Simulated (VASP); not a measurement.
# NiO2 (P-3m1) in VASP: a series of runs, part 2 of 2

VASP 6.6.1.

## (4) Single point, PBEsol (11.13 Å³/atom, c/a of the conventional cell at fixed volume 1.9290)

INCAR

```
SYSTEM = NiO2
PREC = Accurate ; ENCUT = 700
EDIFF = 1E-6 ; ISMEAR = 0
SIGMA = 0.05 ; LREAL = .False.
LASPH = .True. ; NELM = 120
ALGO = Normal ; ISIF = 2
LWAVE = .False. ; LCHARG = .False.
GGA = PS ; NBANDS = 22
GGA_COMPAT = .False.
```

KPOINTS

```
Automatic mesh
0
Gamma
  12 12 6
  0 0 0
```

POSCAR

```
NiO2
1.0
    2.7134934025      0.0000000000      0.0000000000
   -1.3567467013      2.3499542196      0.0000000000
    0.0000000000      0.0000000000      5.2343287735
Ni O
1 2
Direct
    0.0000000000      0.0000000000      0.5000000000
    0.6666666667      0.3333333333      0.6876599244
    0.3333333333      0.6666666667      0.3123400756
```

Potentials or basis: VASP PAW PBE potentials, release 64 (Ni_sv_GW, O).

Launch:

```
$ cat potpaw_PBE.64/Ni_sv_GW/POTCAR potpaw_PBE.64/O/POTCAR > POTCAR
$ mpirun -np 1 vasp_std > vasp.out
```

OUTCAR:

```text
SYSTEM = NiO2
   PREC = Accurate
   ENCUT = 700
   EDIFF = 1E-6
   ISMEAR = 0
   LREAL = .False.
   LASPH = .True.
   NELM = 120
   ISIF = 2
   GGA = PS

 ion  position               nearest neighbor table
   1  0.000  0.000  0.500-   2 1.85   3 1.85   2 1.85   3 1.85   2 1.85   3 1.85
   2  0.667  0.333  0.688-   1 1.85   1 1.85   1 1.85
   3  0.333  0.667  0.312-   1 1.85   1 1.85   1 1.85

  LATTYP: Found a hexagonal cell.
 ALAT       =     2.7134934025
 C/A-ratio  =     1.9290000000

  Lattice vectors:

 A1 = (   2.7134934025,   0.0000000000,   0.0000000000)
 A2 = (  -1.3567467013,   2.3499542196,   0.0000000000)
 A3 = (   0.0000000000,   0.0000000000,   5.2343287735)

Analysis of symmetry for initial positions (statically):
=====================================================================
 Subroutine PRICEL returns:
 Original cell was already a primitive cell.

 Routine SETGRP: Setting up the symmetry group for a
 hexagonal supercell.

 Subroutine GETGRP returns: Found 12 space group operations
 (whereof 12 operations were pure point group operations)
 out of a pool of 24 trial point group operations.

The static configuration has the point symmetry D_3d.
[... 162 lines left out ...]

 E-fermi :   1.5597     XC(G=0): -10.5780

 val. band max:        1.3391474703   @ k =   0.0833   0.0833   0.5000
 cond. band min:       2.5561022794   @ k =   0.2500   0.0000   0.3333
 fundamental gap:      1.2169548091
 Fermi energy:         1.5596963877

 k-point     1 :       0.0000    0.0000    0.0000
  band No.  band energies     occupation
      1    -102.5585      2.00000
      2     -63.0944      2.00000
      3     -63.0944      2.00000
      4     -62.9400      2.00000
      5     -18.4343      2.00000
      6     -16.0810      2.00000
[... 589 lines left out ...]
     21      19.6402      0.00000
     22      21.0603      0.00000

 [... further k-points ...]

------------------------ aborting loop because EDIFF is reached ----------------------------------------

  FORCE on cell =-STRESS in cart. coord.  units (eV):
  Direction    XX          YY          ZZ          XY          YZ          ZX
  --------------------------------------------------------------------------------------
  -------------------------------------------------------------------------------------
  Total        1.7489415      1.7489415     -0.6545933     -0.0000000     -0.0000000     -0.0000000
  in kB       83.9530942     83.9530942    -31.4219367     -0.0000000     -0.0000000     -0.0000000
  external PRESSURE =      45.4947506 kB  Pullay stress =       0.0000000 kB

 VOLUME and BASIS-vectors are now :
 -----------------------------------------------------------------------------
  energy-cutoff  :      700.00
  volume of cell :       33.38
      direct lattice vectors                 reciprocal lattice vectors
     2.713493403  0.000000000  0.000000000     0.368528628  0.212770102  0.000000000
    -1.356746701  2.349954220  0.000000000     0.000000000  0.425540205  0.000000000
     0.000000000  0.000000000  5.234328773     0.000000000  0.000000000  0.191046463

 POSITION                                       TOTAL-FORCE (eV/Angst)
 -----------------------------------------------------------------------------------
      0.00000      0.00000      2.61716         0.000000      0.000000      0.000000
      1.35675      0.78332      3.59944        -0.000000      0.000000     -0.258304
     -0.00000      1.56664      1.63489         0.000000      0.000000      0.258304
 -----------------------------------------------------------------------------------
    total drift:                                0.000000      0.000000      0.000000

  FREE ENERGIE OF THE ION-ELECTRON SYSTEM (eV)
  ---------------------------------------------------
  free  energy   TOTEN  =       -19.7212961348 eV

  energy  without entropy=      -19.7212961348  energy(sigma->0) =      -19.72129613
```

OSZICAR:

```text
N       E                     dE             d eps       ncg     rms          rms(c)
DAV:   1     0.341637246252E+03    0.34164E+03   -0.22099E+04  7198   0.498E+03
DAV:   2    -0.996373575698E+01   -0.35160E+03   -0.33272E+03  7066   0.105E+03
DAV:   3    -0.329094803961E+02   -0.22946E+02   -0.22719E+02  7258   0.288E+02
DAV:   4    -0.334618596335E+02   -0.55238E+00   -0.55177E+00  6192   0.292E+01
DAV:   5    -0.334822961498E+02   -0.20437E-01   -0.20412E-01  5984   0.506E+00    0.290E+01
DAV:   6    -0.393827664708E+02   -0.59005E+01   -0.24973E+02  6584   0.746E+02    0.363E+01
DAV:   7    -0.197786248237E+02    0.19604E+02   -0.71210E+01  7062   0.626E+02    0.603E+00
DAV:   8    -0.197507187701E+02    0.27906E-01   -0.30605E+00  7110   0.372E+01    0.295E+00
DAV:   9    -0.197209737548E+02    0.29745E-01   -0.83079E-02  7396   0.115E+01    0.898E-01
DAV:  10    -0.197215591637E+02   -0.58541E-03   -0.88123E-03  6844   0.197E+00    0.148E-01
DAV:  11    -0.197212885556E+02    0.27061E-03   -0.12338E-03  6980   0.901E-01    0.454E-02
DAV:  12    -0.197212982265E+02   -0.96710E-05   -0.11405E-04  6902   0.604E-01    0.224E-02
DAV:  13    -0.197213003738E+02   -0.21473E-05   -0.65924E-05  7092   0.576E-01    0.204E-02
DAV:  14    -0.197212965886E+02    0.37852E-05   -0.23843E-05  5986   0.389E-01    0.615E-03
DAV:  15    -0.197212961348E+02    0.45380E-06   -0.13944E-06  3394   0.882E-02
   1 F= -.19721296E+02 E0= -.19721296E+02  d E =-.805417E-12
```

stdout:

```text
POSCAR found type information on POSCAR NiO
 POSCAR found :  2 types and       3 ions
 scaLAPACK will be used
 -----------------------------------------------------------------------------
|                                                                             |
|                                                                             |
|     You enforced a specific xc type in the INCAR file but a different       |
|     I HOPE YOU KNOW WHAT YOU ARE DOING!                                     |
|                                                                             |
 -----------------------------------------------------------------------------

 LDA part: xc-table for (Slater+PW92), standard interpolation
 POSCAR, INCAR and KPOINTS ok, starting setup
 FFT: planning ... GRIDC
 FFT: planning ... GRID_SOFT
 FFT: planning ... GRID
 WAVECAR not read
 entering main loop
```

It took 43 s on 1 thread of Intel Xeon 6975P-C (Granite Rapids), shared host; peak memory 0.27 GiB.

Results:

- Free energy: -19.7213 eV
- Pressure: 4.5 GPa
- Largest force: 0.258 eV/Å
- Band gap on the k mesh: 1.22 eV (least direct gap 1.39 eV)

Forces on the atoms (eV/Å):
```
Ni   0.000  0.000  0.000
O    0.000  0.000 -0.258
O    0.000  0.000  0.258
```

Levels at points of the mesh, in eV from the valence-band top:
```csv
k point,band 12,band 13,band 14,band 15,band 16,band 17,band 18,band 19
"(0.00, 0.00, 0.00)",-1.18,-0.90,-0.90,-0.36,2.45,2.45,7.76,11.41
"(0.50, 0.00, 0.00)",-2.11,-1.66,-1.58,-0.87,1.93,2.34,12.49,13.77
"(0.00, 0.00, 0.50)",-1.84,-0.91,-0.91,-0.16,2.46,2.46,9.62,9.79
"(0.50, 0.00, 0.50)",-1.88,-1.69,-1.58,-0.90,1.93,2.32,11.99,13.14
```

Caveat: the cell differs from its parent crystal (c/a of the conventional cell at fixed volume 1.9290); the stress differs along the axes, from -3 to 8 GPa; the PAW data sets were made with another functional, which shifts forces and pressure a little; the run has no spin polarisation.

## (5) Summary

| cell | gap on the mesh (eV) | pressure (GPa) | largest force (eV/Å) |
| --- | --- | --- | --- |
| a = 2.784, b = 2.784, c = 4.973 Å, angles 90.0, 90.0, 120.0°, 3 atoms, atomic positions A | 0.94 | 31.3 | 4.21 |
| a = 2.803, b = 2.803, c = 4.906 Å, angles 90.0, 90.0, 120.0°, 3 atoms, atomic positions B | 1.03 | 7.6 | 1.35 |
| a = 2.713, b = 2.713, c = 5.234 Å, angles 90.0, 90.0, 120.0°, 3 atoms, atomic positions C | 1.22 | 4.5 | 0.26 |

Alike in all rows: task single point; level PBEsol; potentials or basis VASP PAW PBE potentials, release 64 (Ni_sv_GW, O); no spin polarisation; k mesh 12 × 12 × 6; cutoff (eV) 700; smearing gaussian 0.05 eV.

Caveats: the PAW data sets were made with another functional, which shifts forces and pressure a little; the run has no spin polarisation; the cell stands under pressure (at least some runs); the stress differs along the axes, from -3 to 8 GPa (at least some runs).

Absolute energies hang on the potentials; compare differences alone.
